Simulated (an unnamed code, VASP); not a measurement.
# SiS2: VASP beside the unnamed code

```
CELL_PARAMETERS angstrom
0.00000 2.94697 2.94697
2.94697 0.00000 2.94697
2.94697 2.94697 0.00000
ATOMIC_POSITIONS crystal
Si 0.00000 0.00000 0.00000
S 0.25000 0.25000 0.25000
S 0.75000 0.75000 0.75000
```

Alike in both runs: task single point; functional PBE; k mesh 6 × 6 × 6; occupations fermi-dirac, width 0.05 eV; no spin polarisation.

|  | VASP | unnamed code |
| --- | --- | --- |
| version | VASP 6.6.1 | unnamed code |
| potentials or method | VASP PAW PBE potentials, release 64 (Si, S) | plane waves |
| plane-wave cutoff (eV) | 500 | 420 |
| valence electrons in the cell | 16 | 16 |

|  | VASP | unnamed code | unnamed code less VASP |
| --- | --- | --- | --- |
| pressure (GPa) | 0.6 | 0.7 | +0.08 |

Time and hardware:

- unnamed code: 0.76 s of wall time on 4 threads of an Arm Neoverse N1, started by `dft run input.yaml --threads 4 --pin off --max-ram 3686MiB --backend cpu --events-out ev --progress --plain --runs-dir out`.

Each run was timed once on a host shared with other jobs, which can slow it. A run may also have computed things that aren't shown. The unnamed code was a development build. These times show the scale of the cost.
